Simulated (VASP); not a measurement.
MgZr2O3: single point with PBE

Crystal: MgZr2O3.

```
Mg Zr O
1.0
     5.61785    0.00000    0.00000
    -2.80893    4.86520    0.00000
     0.00000    0.00000    3.04869
Mg Zr O
1 2 3
Direct
  0.00000 0.00000 0.00000
  0.66667 0.33333 0.00000
  0.33333 0.66667 0.00000
  0.50000 0.00000 0.50000
  0.00000 0.50000 0.50000
  0.50000 0.50000 0.50000
```

The cell was generated, and may not be a known phase.

- Program: VASP 6.6.1
- Task: single point
- Functional: PBE
- Potentials or basis: VASP PAW PBE potentials, release 64 (Mg, Zr_sv, O)
- Cutoff: 600 eV
- k mesh: 3 × 3 × 4
- Occupations: gaussian, width 0.15 eV
- Spin: no spin polarisation
- Dipole correction: no
- Further INCAR settings: ALGO = Normal; EDIFF = 1e-06; NBANDS = 31

The pressure is 0.3 GPa and the band gap on the k mesh is zero (bands 22 and 23 overlap by 1.60 eV).

Stress tensor (GPa, compression positive):
```
0.39 0.00 0.00
0.00 0.39 0.00
0.00 0.00 0.14
```

Levels at points of the mesh, in eV from the Fermi level:
| k point | band 18 | band 19 | band 20 | band 21 | band 22 | band 23 | band 24 | band 25 | band 26 | band 27 |
| --- | --- | --- | --- | --- | --- | --- | --- | --- | --- | --- |
| (0.00, 0.00, 0.00) | -5.05 | -4.95 | -4.70 | -4.24 | -1.56 | 0.40 | 0.40 | 1.39 | 1.39 | 1.86 |
| (0.00, 0.00, 0.50) | -4.86 | -4.86 | -3.90 | -1.17 | -1.17 | -0.26 | 0.26 | 1.87 | 1.87 | 2.63 |

It took 41 s on 1 thread of Intel Xeon 8481C (shared host), peak memory 0.23 GiB.

Caveat: the k points lie up to 0.52 Å⁻¹ apart, too coarse for converged energies and pressures of a metal.
